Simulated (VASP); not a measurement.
# C (R-3m) in VASP: a series of runs, part 2 of 2

VASP 6.6.1. Earlier steps stand in the parts before.

### Step 4. Single point, LDA

This run uses another cell than the first one, of 8.74 Å³/atom, 1.053 times its volume.

File INCAR:

```
SYSTEM = C
  ALGO = Normal
  EDIFF = 1E-7
  ENCUT = 520
  GGA = CA
  ISIF = 2
  ISMEAR = 1
  LASPH = .True.
  LCHARG = .False.
  LREAL = .False.
  LWAVE = .False.
  NBANDS = 11
  NELM = 80
  PREC = Accurate
  SIGMA = 0.0852
```

File KPOINTS:

```
k-points
0
Gamma
  14 14 14
  0 0 0
```

File POSCAR:

```
C
1.0
    1.2280300000      0.7090000000      3.3470100000
   -1.2280300000      0.7090000000      3.3470100000
    0.0000000000     -1.4180100000      3.3470100000
C
2
Direct
    0.8360000000      0.8360000000      0.8360000000
    0.1640000000      0.1640000000      0.1640000000
```

Potentials or basis: VASP PAW LDA potentials, release 64 (C).

Started as:

```console
cat potpaw_LDA.64/C/POTCAR > POTCAR
mpirun -np 1 vasp_std > vasp.out
```

OUTCAR:

```text
SYSTEM = C
   EDIFF = 1E-7
   ENCUT = 520
   GGA = CA
   ISIF = 2
   ISMEAR = 1
   LASPH = .True.
   LREAL = .False.
   NELM = 80
   PREC = Accurate

 ion  position               nearest neighbor table
   1  0.836  0.836  0.836-   2 1.42   2 1.42   2 1.42
   2  0.164  0.164  0.164-   1 1.42   1 1.42   1 1.42

  LATTYP: Found a trigonal (rhomboedric) cell.
 ALAT       =     3.6349985724
 COS(alpha) =     0.7717349299

  Lattice vectors:

 A1 = (   1.2280300000,   0.7090000000,   3.3470100000)
 A2 = (  -1.2280300000,   0.7090000000,   3.3470100000)
 A3 = (   0.0000000000,  -1.4180100000,   3.3470100000)

Analysis of symmetry for initial positions (statically):
=====================================================================
 Subroutine PRICEL returns:
 Original cell was already a primitive cell.

 Routine SETGRP: Setting up the symmetry group for a
 trigonal (rhombohedral) supercell.

 Subroutine GETGRP returns: Found 12 space group operations
 (whereof 12 operations were pure point group operations)
 out of a pool of 12 trial point group operations.

The static configuration has the point symmetry D_3d.

[... 164 lines left out ...]
 fundamental gap:      0.5383230067
 Fermi energy:         4.4951718148

 k-point     1 :       0.0000    0.0000    0.0000
  band No.  band energies     occupation
      1     -14.8767      2.00000
      2      -1.9396      2.00000
      3       1.6817      2.00000
      4       1.6817      2.00000
      5       8.4385      0.00000
      6      13.0331      0.00000
      7      13.0331      0.00000
      8      16.0682      0.00000
      9      17.8339      0.00000
     10      27.1825      0.00000
     11      30.0716      0.00000
[... 309 lines left out ...]
 k-point    24 :       0.2857    0.1429    0.0000
  band No.  band energies     occupation
      1     -13.3708      2.00000
      2      -2.1037      2.00000
      3      -0.9823      2.00000
      4      -0.7322      2.00000
      5      10.9094      0.00000
      6      12.2098      0.00000
      7      14.3154      0.00000
      8      16.1001      0.00000
      9      20.7675      0.00000
     10      22.9852      0.00000
     11      28.6610      0.00000

 [... further k-points ...]
[... 5 lines left out ...]
  --------------------------------------------------------------------------------------
  -------------------------------------------------------------------------------------
  Total       -0.4949125     -0.4949124     -0.0921087      0.0000000      0.0000001      0.0000000
  in kB      -45.3496053    -45.3495903     -8.4400639      0.0000000      0.0000084      0.0000000
  external PRESSURE =     -33.0464198 kB  Pullay stress =       0.0000000 kB

 VOLUME and BASIS-vectors are now :
 -----------------------------------------------------------------------------
  energy-cutoff  :      520.00
  volume of cell :       17.48
      direct lattice vectors                 reciprocal lattice vectors
     1.228030000  0.709000000  3.347010000     0.407156177  0.235071767  0.099591611
    -1.228030000  0.709000000  3.347010000    -0.407156177  0.235071767  0.099591611
     0.000000000 -1.418010000  3.347010000     0.000000000 -0.470143535  0.099590908

 POSITION                                       TOTAL-FORCE (eV/Angst)
 -----------------------------------------------------------------------------------
      0.00000     -0.00001      8.39430         0.000000      0.000001     -0.905812
      0.00000     -0.00000      1.64673         0.000000     -0.000001      0.905812
 -----------------------------------------------------------------------------------
    total drift:                                0.000000     -0.000000      0.000000

  FREE ENERGIE OF THE ION-ELECTRON SYSTEM (eV)
  ---------------------------------------------------
  free  energy   TOTEN  =       -20.1989410360 eV

  energy  without entropy=      -20.1989611239  energy(sigma->0) =      -20.19894773
```

OSZICAR:

```text
N       E                     dE             d eps       ncg     rms          rms(c)
DAV:   1     0.393957927649E+01    0.39396E+01   -0.45129E+03  6544   0.661E+02
DAV:   2    -0.209899836754E+02   -0.24930E+02   -0.23628E+02  8276   0.131E+02
DAV:   3    -0.215815791195E+02   -0.59160E+00   -0.59054E+00  7942   0.169E+01
DAV:   4    -0.215839904229E+02   -0.24113E-02   -0.24111E-02  7303   0.134E+00
DAV:   5    -0.215840010736E+02   -0.10651E-04   -0.10651E-04  8049   0.807E-02    0.655E+00
DAV:   6    -0.205254121198E+02    0.10586E+01   -0.94268E-01  7397   0.557E+00    0.371E+00
DAV:   7    -0.201993456917E+02    0.32607E+00   -0.99842E-01  7633   0.575E+00    0.102E+00
DAV:   8    -0.201995411080E+02   -0.19542E-03   -0.25018E-02  7072   0.103E+00    0.167E-01
DAV:   9    -0.201989493266E+02    0.59178E-03   -0.12749E-03  7586   0.210E-01    0.671E-02
DAV:  10    -0.201989416538E+02    0.76727E-05   -0.10618E-04  7721   0.704E-02    0.262E-02
DAV:  11    -0.201989410293E+02    0.62452E-06   -0.25485E-06  7496   0.115E-02    0.412E-03
DAV:  12    -0.201989410360E+02   -0.66825E-08   -0.22583E-08  5433   0.123E-03
   1 F= -.20198941E+02 E0= -.20198948E+02  d E =0.200879E-04
```

stdout:

```text
POSCAR found type information on POSCAR C
 POSCAR found :  1 types and       2 ions
 scaLAPACK will be used
 LDA part: xc-table for (Slater(with rela. corr.)+CA(PZ))
 , standard interpolation
 POSCAR, INCAR and KPOINTS ok, starting setup
 FFT: planning ... GRIDC
 FFT: planning ... GRID_SOFT
 FFT: planning ... GRID
 WAVECAR not read
 entering main loop
```

Run time: 31 s. Hardware: 1 thread of Intel Xeon 6975P-C (Granite Rapids), shared host; peak memory 0.16 GiB.

What came out:

| Item | Value |
| --- | --- |
| Free energy | -20.1989 eV |
| Pressure | -3.3 GPa |
| Largest force | 0.906 eV/Å |
| Band gap on the k mesh | 0.54 eV, direct |

Forces on the atoms (eV/Å):
```
C    0.000  0.000 -0.906
C    0.000  0.000  0.906
```

### Step 5. Overview

| cell | gap on the mesh (eV) | pressure (GPa) | largest force (eV/Å) |
| --- | --- | --- | --- |
| a = 3.573 Å, angles 39.5°, 2 atoms | 0.54 | 12.3 | 0.88 |
| a = 3.604 Å, angles 39.5°, 2 atoms | 0.54 | 4.1 | 0.89 |
| a = 3.635 Å, angles 39.5°, 2 atoms | 0.54 | -3.3 | 0.91 |

Alike in all rows: task single point; level LDA; potentials or basis VASP PAW LDA potentials, release 64 (C); no spin polarisation; k mesh 14 × 14 × 14; cutoff (eV) 520; smearing methfessel-paxton 0.0852 eV.

Absolute energies hang on the potentials; compare differences alone.
